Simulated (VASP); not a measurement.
BaH2, 12 atoms in the cell. The structure is orthorhombic, space group Pnma (No. 62). Conventional cell: a = 6.882 Å, b = 4.223 Å, c = 7.962 Å, α = 90.00°, β = 90.00°, γ = 90.00°. H (site symmetry m) has 5 Ba at 2.72 to 3.04 Å and 10 H at 3.09 to 3.65 Å within 3.7 Å. H (site symmetry m) has 4 Ba at 2.53 to 2.71 Å and 8 H at 3.09 to 3.43 Å within 3.5 Å. Within 3.3 Å of Ba (site symmetry m) lie 9 H at 2.53 to 3.04 Å. 

```yaml
Program: VASP 6.6.1
Task: single point
Functional: PBE
Potentials_or_basis: VASP PAW PBE potentials, release 64 (H, Ba_sv)
Cutoff: 520 eV
k_mesh: 4 × 6 × 4
Occupations: fermi-dirac, width 0.1 eV
Spin: no spin polarisation
Dipole_correction: no
Further_INCAR_settings: ALGO = Fast; EDIFF = 1e-07; NBANDS = 36
```

Potentials or basis: VASP PAW PBE potentials, release 64 (H, Ba_sv).

Launch:

```bash
$ cat potpaw_PBE.64/H/POTCAR potpaw_PBE.64/Ba_sv/POTCAR > POTCAR
$ mpirun -np 1 vasp_std > vasp.out
```

Hardware: 1 thread of Intel(R) Xeon(R) Platinum 8259CL CPU @ 2.50GHz (Skylake/Cascade Lake) (shared host).

Task: How long does it take, and how much memory?

Result: It took 10 min on 1 thread of Intel(R) Xeon(R) Platinum 8259CL CPU @ 2.50GHz (Skylake/Cascade Lake), on a shared host, peak memory 0.45 GiB. Counts: scf iterations 19, k points 36.
